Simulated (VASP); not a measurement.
# MnGe5 (P6/mmm) in VASP: a series of runs

MnGe5 is run at these levels: PBE; tasks: single point.

Everything below comes from runs of VASP 6.6.1. Logs are shortened: lines on timing, memory, paths and dates and some standing lists are left out, and cuts for length are marked.

**1. The cell of the first run**

The structure is hexagonal, space group P6/mmm (No. 191). The conventional cell has a = 5.188 Å, b = 5.188 Å, c = 5.262 Å, α = 90.00°, β = 90.00°, γ = 120.00°. Within 3.9 Å of Mn (site symmetry 6/mmm) lie 18 Ge at 3.00 to 3.69 Å. Within 3.4 Å of Ge (site symmetry mmm) lie 8 Ge at 2.59 to 3.03 Å. Ge (site symmetry -6m2) has 9 Ge at 3.00 to 3.03 Å and 3 Mn at 3.00 Å within 3.9 Å.

**2. Single point, PBE, collinear spin, ferromagnetic start**

File INCAR:

```
PREC = Accurate ; ENCUT = 500
EDIFF = 1E-6 ; ISMEAR = 0
SIGMA = 0.2 ; LREAL = F
LASPH = T ; NELM = 200
ALGO = Normal ; ISIF = 2
LWAVE = F ; LCHARG = T
ISPIN = 2 ; MAGMOM = 4 0 0 0 0 0
LORBIT = 11 ; LMAXMIX = 4
GGA = PE ; LELF = T
LVHAR = T ; NBANDS = 54
GGA_COMPAT = F
```

File KPOINTS:

```
regular mesh
0
Gamma
  4 4 4
```

File POSCAR:

```
MnGe5
1.0
    5.1875781234      0.0000000000      0.0000000000
   -2.5937890617      4.4925744389      0.0000000000
    0.0000000000      0.0000000000      5.2616146284
Mn Ge
1 5
Direct
    0.0000000000      0.0000000000      0.0000000000
    0.5000000000      0.0000000000      0.5000000000
    0.5000000000      0.5000000000      0.5000000000
    0.0000000000      0.5000000000      0.5000000000
    0.3333333333      0.6666666667      0.0000000000
    0.6666666667      0.3333333333      0.0000000000
```

Potentials or basis: VASP PAW PBE potentials, release 64 (Mn_pv, Ge_d).

On the command line:

```sh
cat potpaw_PBE.64/Mn_pv/POTCAR potpaw_PBE.64/Ge_d/POTCAR > POTCAR
mpirun -np 1 vasp_std > vasp.out
```

OUTCAR:

```text
PREC = Accurate
   ENCUT = 500
   EDIFF = 1E-6
   ISMEAR = 0
   LREAL = F
   LASPH = T
   NELM = 200
   ISIF = 2
   ISPIN = 2
   LORBIT = 11
   GGA = PE

 ion  position               nearest neighbor table
   1  0.000  0.000  0.000-   5 3.00   6 3.00   5 3.00   6 3.00   6 3.00   5 3.00
   2  0.500  0.000  0.500-   3 2.59   4 2.59   3 2.59   4 2.59
   3  0.500  0.500  0.500-   2 2.59   2 2.59   4 2.59   4 2.59
   4  0.000  0.500  0.500-   2 2.59   2 2.59   3 2.59   3 2.59
   5  0.333  0.667  0.000-   1 3.00   1 3.00   1 3.00
   6  0.667  0.333  0.000-   1 3.00   1 3.00   1 3.00

  LATTYP: Found a hexagonal cell.
 ALAT       =     5.1875781234
 C/A-ratio  =     1.0142718824

  Lattice vectors:

 A1 = (   5.1875781234,   0.0000000000,   0.0000000000)
 A2 = (  -2.5937890617,   4.4925744389,   0.0000000000)
 A3 = (   0.0000000000,   0.0000000000,   5.2616146284)

Analysis of symmetry for initial positions (statically):
=====================================================================
 Subroutine PRICEL returns:
 Original cell was already a primitive cell.

 Routine SETGRP: Setting up the symmetry group for a
 hexagonal supercell.

 Subroutine GETGRP returns: Found 24 space group operations
 (whereof 24 operations were pure point group operations)
 out of a pool of 24 trial point group operations.

The static configuration has the point symmetry D_6h.

Analysis of symmetry for dynamics (positions and initial velocities):
=====================================================================
 Subroutine PRICEL returns:
 Original cell was already a primitive cell.

 Routine SETGRP: Setting up the symmetry group for a
 hexagonal supercell.

 Subroutine GETGRP returns: Found 24 space group operations
 (whereof 24 operations were pure point group operations)
 out of a pool of 24 trial point group operations.

The dynamic configuration has the point symmetry D_6h.

Analysis of structural, dynamic, and magnetic symmetry:
=====================================================================
 Subroutine PRICEL returns:
 Original cell was already a primitive cell.

 Routine SETGRP: Setting up the symmetry group for a
 hexagonal supercell.

 Subroutine GETGRP returns: Found 24 space group operations
 (whereof 24 operations were pure point group operations)
 out of a pool of 24 trial point group operations.

The overall configuration has the point symmetry D_6h.

 Subroutine INISYM returns: Found 24 space group operations
 (whereof 24 operations are pure point group operations),
 and found     1 'primitive' translations

----------------------------------------------------------------------------------------

                                     Primitive cell

  volume of cell :     122.6250

  direct lattice vectors                    reciprocal lattice vectors
     5.187578123  0.000000000  0.000000000     0.192768181  0.111294761  0.000000000
    -2.593789062  4.492574439  0.000000000     0.000000000  0.222589523  0.000000000
     0.000000000  0.000000000  5.261614628     0.000000000  0.000000000  0.190055728

  length of vectors
     5.187578123  5.187578123  5.261614628     0.222589523  0.222589523  0.190055728

  position of ions in fractional coordinates (direct lattice)
     0.000000000  0.000000000  0.000000000
     0.500000000  0.000000000  0.500000000
     0.500000000  0.500000000  0.500000000
     1.000000000  0.500000000  0.500000000
     0.333333333  0.666666667  0.000000000
     0.666666667  0.333333333  0.000000000

  ion indices of the primitive-cell ions
   primitive index   ion index
                 1           1
                 2           2
                 3           3
                 4           4
                 5           5
                 6           6

----------------------------------------------------------------------------------------

 KPOINTS: regular mesh

[... 28 lines left out ...]
  0.000000  0.000000  0.250000      2.000000
  0.250000  0.000000  0.250000     12.000000
  0.500000  0.000000  0.250000      6.000000
  0.250000  0.250000  0.250000     12.000000
  0.000000  0.000000  0.500000      1.000000
  0.250000  0.000000  0.500000      6.000000
  0.500000  0.000000  0.500000      3.000000
  0.250000  0.250000  0.500000      6.000000
   k-points           NKPTS =     12   k-points in BZ     NKDIM =     12   number of bands    NBANDS=     54
   number of dos      NEDOS =    301   number of ions     NIONS =      6
   total plane-waves  NPLWV =  64000
   dimension x,y,z NGX =    40 NGY =   40 NGZ =   40
   dimension x,y,z NGXF=    80 NGYF=   80 NGZF=   80
   ions per type =               1   5
   NGX,Y,Z   is equivalent  to a cutoff of  12.82, 12.82, 12.64 a.u.
   NGXF,Y,Z  is equivalent  to a cutoff of  25.64, 25.64, 25.28 a.u.
 SYSTEM =  unknown system
   PREC   = accura    normal or accurate (medium, high low for compatibility)
   ISTART =      0    job   : 0-new  1-cont  2-samecut
   ICHARG =      2    charge: 1-file 2-atom 10-const
   ISPIN  =      2    spin polarized calculation?
   LNONCOLLINEAR =      F non collinear calculations
   LSORBIT =      F    spin-orbit coupling
   LASPH  =      T    aspherical Exc in radial PAW
   ENCUT  =  500.0 eV  36.75 Ry    6.06 a.u.   9.46  9.46  9.59*2*pi/ulx,y,z
   NELM   =    200;   NELMIN=  2; NELMDL= -5     # of ELM steps
   EDIFF  = 0.1E-05   stopping-criterion for ELM
   LREAL  =      F    real-space projection
   EDIFFG = 0.1E-04   stopping-criterion for IOM
   NSW    =      0    number of steps for IOM
   IBRION =     -1    ionic relax: 0-MD 1-quasi-New 2-CG
   NFREE  =      0    steps in history (QN), initial steepest desc. (CG)
   ISIF   =      2    stress and relaxation
   ISYM   =      2    0-nonsym 1-usesym 2-fastsym
   POTIM  = 0.5000    time-step for ionic-motion
   TEBEG  =    0.0;   TEEND  =   0.0 temperature during run
   PSTRESS=    0.0 pullay stress
   NELECT =      83.0000    total number of electrons
   NUPDOWN=      -1.0000    fix difference up-down
   EMIN   =  10.00;   EMAX   =-10.00  energy-range for DOS
   EFERMI =   0.00;   METHOD = LEGACY
   ISMEAR =     0;   SIGMA  =   0.20  broadening in eV -4-tet -1-fermi 0-gaus
   EFERMI_NEDOS =   21; number of points for ismear=-14 and -15
   IALGO  =     38    algorithm
   IMIX   =      4    mixing-type and parameters
     AMIX     =   0.40;   BMIX     =  1.00
     AMIX_MAG =   1.60;   BMIX_MAG =  1.00
  volume/ion in A,a.u.               =      20.44       137.92
  Fermi-wavevector in a.u.,A,eV,Ry     =   1.437390  2.716273 28.110851  2.066089
  Thomas-Fermi vector in A             =   2.556473
   LORBIT       =     11    0 simple, 1 ext, 2 COOP (PROOUT), +10 PAW based schemes
   GGA     = PE    functional components
   LHFCALC =     F    Hartree Fock is set to
   AEXX    =    0.0000 exact exchange contribution
   IVDW    =     0    specifies the selected vdW correction
   LEPSILON=     F    determine dielectric tensor
   LRPA    =     F    only Hartree local field effects (RPA)
 spin polarized calculation
 Gauss-broadening in eV      SIGMA  =   0.20
  energy-cutoff  :      500.00
  volume of cell :      122.62
 maximum number of plane-waves:      3127
 NGX is ok and might be reduce to    40

 number of electron      83.0000018 magnetization       4.0492354

 Free energy of the ion-electron system (eV)
  ---------------------------------------------------
  ext. energy  EPLUGINS =         0.00000000
  ---------------------------------------------------
  free energy    TOTEN  =       -28.49212407 eV

  energy without entropy =      -28.39852876  energy(sigma->0) =      -28.44532641

 E-fermi :   6.0166     XC(G=0): -10.6866

 val. band max:        5.9833830220   @ k =   0.2500   0.0000   0.5000
 cond. band min:       6.0223287306   @ k =   0.2500   0.2500   0.0000
 fundamental gap:      0.0389457086
 Fermi energy:         6.0165917799

 spin component 1

 k-point     1 :       0.0000    0.0000    0.0000
  band No.  band energies     occupation
      1     -44.6468      1.00000
      2     -44.3012      1.00000
      3     -44.3012      1.00000
      4     -19.1627      1.00000
      5     -19.0920      1.00000
      6     -19.0920      1.00000
[... 661 lines left out ...]
     52      10.5751      0.00000
     53      11.0709      0.00000
 Fermi energy:         6.0165917799

 spin component 2

 k-point     1 :       0.0000    0.0000    0.0000
  band No.  band energies     occupation
      1     -40.2289      1.00000
      2     -40.1635      1.00000
      3     -40.1635      1.00000
      4     -19.1615      1.00000
      5     -19.0893      1.00000
      6     -19.0893      1.00000
[... 661 lines left out ...]
     52      10.7633      0.00000
     53      11.7554      0.00000
 [bands above 53 left out]

------------------------ aborting loop because EDIFF is reached ----------------------------------------

  FORCE on cell =-STRESS in cart. coord.  units (eV):
  Direction    XX          YY          ZZ          XY          YZ          ZX
  --------------------------------------------------------------------------------------
  -------------------------------------------------------------------------------------
  Total        0.1322288      0.1322288      0.1500271      0.0000000      0.0000000      0.0000000
  in kB        1.7276573      1.7276573      1.9602048      0.0000000      0.0000000      0.0000000
  external PRESSURE =       1.8051731 kB  Pullay stress =       0.0000000 kB

 VOLUME and BASIS-vectors are now :
 -----------------------------------------------------------------------------
  energy-cutoff  :      500.00
  volume of cell :      122.62
      direct lattice vectors                 reciprocal lattice vectors
     5.187578123  0.000000000  0.000000000     0.192768181  0.111294761  0.000000000
    -2.593789062  4.492574439  0.000000000     0.000000000  0.222589523  0.000000000
     0.000000000  0.000000000  5.261614628     0.000000000  0.000000000  0.190055728

 POSITION                                       TOTAL-FORCE (eV/Angst)
 -----------------------------------------------------------------------------------
      0.00000      0.00000      0.00000        -0.000000      0.000000      0.000000
      2.59379      0.00000      2.63081        -0.000000      0.000000      0.000000
      1.29689      2.24629      2.63081        -0.000000      0.000000      0.000000
     -1.29689      2.24629      2.63081        -0.000000      0.000000      0.000000
     -0.00000      2.99505      0.00000         0.000000      0.000000      0.000000
      2.59379      1.49752      0.00000        -0.000000     -0.000000      0.000000
 -----------------------------------------------------------------------------------
    total drift:                                0.000000     -0.000000     -0.000000

  FREE ENERGIE OF THE ION-ELECTRON SYSTEM (eV)
  ---------------------------------------------------
  free  energy   TOTEN  =       -28.4921240685 eV

  energy  without entropy=      -28.3985287587  energy(sigma->0) =      -28.44532641

 total charge

# of ion       s       p       d       tot
------------------------------------------
    1        0.241   6.093   4.963  11.297
    2        1.240   1.007  10.038  12.286
    3        1.240   1.007  10.038  12.286
    4        1.240   1.007  10.038  12.286
    5        1.256   0.909  10.013  12.179
    6        1.256   0.909  10.013  12.179
--------------------------------------------------
tot          6.473  10.934  55.105  72.511

 magnetization (x)

# of ion       s       p       d       tot
------------------------------------------
    1        0.051   0.014   3.948   4.013
    2        0.002  -0.003  -0.001  -0.002
    3        0.002  -0.003  -0.001  -0.002
    4        0.002  -0.003  -0.001  -0.002
    5        0.002  -0.053  -0.004  -0.054
    6        0.002  -0.053  -0.004  -0.054
--------------------------------------------------
tot          0.063  -0.100   3.938   3.901
```

It took 3.2 min on 1 thread of Oxide Virtual Turin-like, shared host; peak memory 0.31 GiB.

What came out:

| Quantity | Value |
| --- | --- |
| Free energy | -28.4921 eV |
| Pressure | 0.2 GPa |
| Net moment | 4.05 μB per cell |
| Site moments | Mn +4.01; Ge -0.00, -0.05 (each value once) μB |
| Valence electrons inside the program's atomic spheres | Mn 11.30; Ge 12.29, 12.18 (each value once) |

**3. Single point, PBE, collinear spin, ferromagnetic start**

File INCAR:

```
SYSTEM = MnGe5
PREC = Accurate
ENCUT = 500
EDIFF = 1E-6
ISMEAR = 0
SIGMA = 0.2
LREAL = .False.
LASPH = .True.
NELM = 200
ALGO = Normal
ISIF = 2
LWAVE = .False.
LCHARG = .False.
ISPIN = 2
MAGMOM = 4 0 0 0 0 0
LORBIT = 11
LMAXMIX = 4
GGA = PE
NBANDS = 54
GGA_COMPAT = .False.
```

File KPOINTS:

```
regular mesh
0
Gamma
  4 4 4
  0 0 0
```

File POSCAR:

```
MnGe5
1.0
    5.1998608647      0.0000000000      0.0000000000
   -2.5999304323      4.5032116050      0.0000000000
    0.0000000000      0.0000000000      5.2471846174
Mn Ge
1 5
Direct
    0.0000000000      0.0000000000      0.0000000000
    0.3333333333      0.6666666667      0.0000000000
    0.6666666667      0.3333333333      0.0000000000
    0.5000000000      0.0000000000      0.5000000000
    0.5000000000      0.5000000000      0.5000000000
    0.0000000000      0.5000000000      0.5000000000
```

Potentials or basis: VASP PAW PBE potentials, release 64 (Mn_pv, Ge_d).

On the command line:

```sh
cat potpaw_PBE.64/Mn_pv/POTCAR potpaw_PBE.64/Ge_d/POTCAR > POTCAR
mpirun -np 1 vasp_std > vasp.out
```

Run time: 2.9 min. Hardware: 1 thread of Oxide Virtual Turin-like, shared host; peak memory 0.31 GiB.

It converged, with:

```
Free energy                                           : -28.4919 eV
Pressure                                              : 0.0 GPa
Net moment                                            : 4.07 μB per cell
Site moments                                          : Mn +4.02; Ge -0.05, -0.00 (each value once) μB
Valence electrons inside the program's atomic spheres : Mn 11.29; Ge 12.18, 12.28 (each value once)
```

Stress tensor (GPa, compression positive):
```
-0.12  0.00  0.00
 0.00 -0.12  0.00
 0.00  0.00  0.35
```

Levels at points of the mesh, in eV from the Fermi level:
Spin up:
```csv
k point,band 41,band 42,band 43,band 44,band 45,band 46
"(0.00, 0.00, 0.00)",-2.99,-2.87,0.05,0.15,0.15,0.21
"(0.50, 0.00, 0.00)",-2.39,-1.79,-0.59,0.62,0.86,1.17
"(0.00, 0.00, 0.50)",-1.97,-1.27,-1.27,-0.32,-0.32,-0.05
"(0.50, 0.00, 0.50)",-2.16,0.63,1.06,1.44,1.62,1.86
```
Spin down:
```tsv
k point	band 36	band 37	band 38	band 39	band 40	band 41	band 42	band 43
(0.00, 0.00, 0.00)	-3.13	-3.13	-1.57	-1.57	0.17	0.33	0.69	0.69
(0.50, 0.00, 0.00)	-3.24	-1.81	-1.09	-0.31	-0.19	0.60	0.75	1.24
(0.00, 0.00, 0.50)	-3.47	-2.79	-2.79	-0.74	-0.18	-0.18	0.25	1.24
(0.50, 0.00, 0.50)	-2.92	0.04	0.36	0.57	0.57	0.72	1.09	1.19
```
